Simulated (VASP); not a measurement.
Input of a VASP 6.6.1 run:

The input INCAR:

```
  PREC = Accurate
  ENCUT = 520
  EDIFF = 1E-6
  ISMEAR = -1
  SIGMA = 0.05
  LREAL = Auto
  LASPH = True
  NELM = 120
  ALGO = Normal
  ISIF = 2
  LWAVE = False
  LCHARG = False
  GGA = PS
  NELECT = 304.0
  ISYM = 0
  NBANDS = 179
  GGA_COMPAT = False
```

Contents of KPOINTS:

```
Automatic mesh
0
Gamma
  1 1 1
  0.25 0.25 0.25
```

POSCAR

```
Ba7Hf8ZrO24
1.0
    8.3151870000      0.0000000000      0.0000000000
    0.0000000000      8.3151870000      0.0000000000
    0.0000000000      0.0000000000      8.3151870000
Ba Zr Hf O
7 1 8 24
Direct
    0.0154260000      0.9952490000      0.0004120000
    0.0112770000      0.0018070000      0.5009820000
    0.0102390000      0.5064890000      0.0005990000
    0.0219040000      0.5084290000      0.5004120000
    0.4872480000      0.9882450000      0.9999030000
    0.4917990000      0.9944540000      0.4997660000
    0.4935200000      0.5062120000      0.0005580000
    0.6051430000      0.4551760000      0.5002550000
    0.2559720000      0.2575470000      0.2552730000
    0.2563720000      0.2576230000      0.7456390000
    0.2509300000      0.7506620000      0.2527240000
    0.2510590000      0.7505820000      0.7480020000
    0.7576500000      0.2406210000      0.2416460000
    0.7577310000      0.2406910000      0.7588910000
    0.7446350000      0.7472400000      0.2494610000
    0.7446770000      0.7471840000      0.7511370000
    0.2878960000      0.2518340000      0.0003320000
    0.2138900000      0.2488610000      0.5003240000
    0.2262630000      0.7574460000      0.0002170000
    0.2551120000      0.7591610000      0.5002400000
    0.7146080000      0.2467490000      0.0003070000
    0.7733350000      0.2754510000      0.5002650000
    0.7607310000      0.7362070000      0.0000420000
    0.6935370000      0.6999160000      0.4999230000
    0.9988480000      0.2468810000      0.2252970000
    0.9987090000      0.2472950000      0.7757030000
    0.9913340000      0.7570610000      0.2696940000
    0.9913710000      0.7567480000      0.7304360000
    0.5050580000      0.2872460000      0.3167390000
    0.5046110000      0.2874550000      0.6846140000
    0.4953300000      0.7518640000      0.2241950000
    0.4955040000      0.7516460000      0.7757160000
    0.2580370000      0.0066730000      0.2491650000
    0.2580250000      0.0066930000      0.7513040000
    0.2341610000      0.5038800000      0.2405170000
    0.2339730000      0.5039220000      0.7599340000
    0.7373160000      0.9984450000      0.2677610000
    0.7373280000      0.9982650000      0.7320380000
    0.7372990000      0.4937550000      0.2719410000
    0.7376220000      0.4934410000      0.7276770000
```

Potentials or basis: VASP PAW PBE potentials, release 64 (Ba_sv, Zr_sv, Hf_pv, O).

The run is started by

```bash
$ cat potpaw_PBE.64/Ba_sv/POTCAR potpaw_PBE.64/Zr_sv/POTCAR potpaw_PBE.64/Hf_pv/POTCAR potpaw_PBE.64/O/POTCAR > POTCAR
$ mpirun -np 1 vasp_std > vasp.out
```

(1) Predict the largest force.

Results:

(1) 0.158 eV/Å.

Caveat: the cell carries a net charge on a neutralising background, which shifts energy and pressure; the PAW data sets were made with another functional, which shifts forces and pressure a little.

The PBEsol single point behind this (40 atoms in its input) took 28 min of wall time on one MPI rank of virtual AMD Turin. The host was shared, so the time is rough.
